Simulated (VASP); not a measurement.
The system is Hf2Pd2Se2Br2O3.

```
Hf Pd Se Br O
1.0
     5.76070    0.00000    0.00000
    -0.52247    5.84720    0.00000
    -1.48845   -0.88663    6.65037
Hf Pd Se Br O
2 2 2 2 3
Direct
  0.74540 0.39602 0.34989
  0.28763 0.45322 0.59401
  0.90854 0.13294 0.84849
  0.25249 0.90323 0.35874
  0.63469 0.40355 0.93716
  0.62597 0.78174 0.53023
  0.85273 0.99089 0.15355
  0.22526 0.82084 0.86223
  0.96040 0.28925 0.59026
  0.43233 0.24524 0.40864
  0.07457 0.58308 0.36682
```

Base run:

| Property | Result |
| --- | --- |
| Program | VASP 6.6.1 |
| Functional | PBEsol |
| Potentials or basis | VASP PAW PBE potentials, release 64 (Hf_pv, Pd, Se, Br, O) |
| Cutoff | 520 eV |
| k mesh | 5 × 5 × 4 |
| Occupations | fermi-dirac, width 0.05 eV |
| Spin | no spin polarisation |

Its results: band gap on the k mesh 0.17 eV (least direct gap 0.42 eV); pressure -4.8 GPa; largest force 0.454 eV/Å.

Problem. The run is repeated on the same cell with these changes: functional from PBEsol to r2SCAN0; k mesh from 5 × 5 × 4 to 2 × 2 × 2. What comes out?

Solution. Band gap on the k mesh 2.17 eV; pressure -4.8 GPa; largest force 0.730 eV/Å.

Several settings changed at once.

Caveats: some runs use coarse meshes; the PAW data sets were made with another functional, which shifts forces and pressure a little; spin-orbit coupling is left out, which moves the levels of the heavy elements; the cell stands under tension (at least some runs).

A k mesh can miss the band edges.

Wall-clock times with 11 atoms in the input: r2SCAN0 single point, 11 min on 2 MPI ranks of Intel Xeon Platinum 8488C (Sapphire Rapids); PBEsol single point, 18 min on one MPI rank of Intel Xeon 8481C. Launch command of the longer: `mpirun -np 1 vasp_std > vasp.out`. This isn't a like-for-like benchmark. The hosts were shared with other jobs.
